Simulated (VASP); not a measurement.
Cd3SnS, 5 atoms in the cell. It takes space group Pm-3m (No. 221, cubic). Conventional cell: a = 5.518 Å, b = 5.518 Å, c = 5.518 Å, α = 90.00°, β = 90.00°, γ = 90.00°. Within 5.1 Å of Sn (site symmetry m-3m) lie 12 Cd at 3.90 Å and 8 S at 4.78 Å. Within 3.6 Å of S (site symmetry m-3m) lie 6 Cd at 2.76 Å. Cd (site symmetry 4/mmm) has 2 S at 2.76 Å within 3.6 Å. 

```yaml
Program: VASP 6.6.1
Task: single point
Functional: PBE
Potentials_or_basis: VASP PAW PBE potentials, release 64 (Sn_d, S, Cd)
Cutoff: 500 eV
k_mesh: 4 × 4 × 4
Occupations: gaussian, width 0.05 eV
Spin: no spin polarisation
Dipole_correction: no
Further_INCAR_settings: ALGO = Normal; EDIFF = 1e-06; NBANDS = 36
```

Potentials or basis: VASP PAW PBE potentials, release 64 (Sn_d, S, Cd).

Command:

```bash
$ cat potpaw_PBE.64/Sn_d/POTCAR potpaw_PBE.64/S/POTCAR potpaw_PBE.64/Cd/POTCAR > POTCAR
$ mpirun -np 1 vasp_std > vasp.out
```

Hardware: 1 thread of Intel Xeon 8481C, with other jobs on the host.

Task: How long does it take, and how much memory?

Result: Wall time 74 s on 1 thread of Intel Xeon 8481C, with other jobs on the host, peak memory 0.26 GiB. Counts: scf iterations 13, k points 10.
